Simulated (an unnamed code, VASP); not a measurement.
**Two plane-wave programs on Na**

```
CELL_PARAMETERS angstrom
-1.79387 1.79387 1.79387
1.79387 -1.79387 1.79387
1.79387 1.79387 -1.79387
ATOMIC_POSITIONS crystal
Na 0.00000 0.00000 0.00000
```

Alike in both runs: task relaxation of cell and atoms; functional r2SCAN; k mesh 8 × 8 × 8; occupations gaussian, width 0.1 eV; no spin polarisation.

```csv
,VASP,unnamed code
version,VASP 6.6.1,unnamed code
potentials or method,"VASP PAW PBE potentials, release 64 (Na_sv)","scalar-relativistic, plane waves, PAW"
plane-wave cutoff (eV),1250,500
valence electrons in the cell,9,9
```

```tsv
	VASP	unnamed code	unnamed code less VASP
gap on the k mesh at the Fermi level, each at its own relaxed structure (eV)	none	none	-
relaxed volume (Å³/atom)	35.94	37.38	+1.441
relaxed length of the cell vector where the two differ most in proportion (Å)	3.601	3.648	+0.0475
```

VASP's potentials were made for PBE, not for r2SCAN. A gap of «none» marks a metal or a gap that the smearing closes.

Noted on VASP's run: the volume moved by over 15 %.

Time and hardware:

- unnamed code: 7.1 s of wall time on 1 thread of an Arm Neoverse V2, started by `dft run input.yaml --threads 1 --pin off --max-ram 2560MiB --backend cpu --events-out ev --progress --plain --runs-dir out`.

Each run was timed once on a shared host, so it is rough. The unnamed code's time covers its whole relaxation, of 6 steps. The unnamed code was a development build. These times show the scale of the cost.
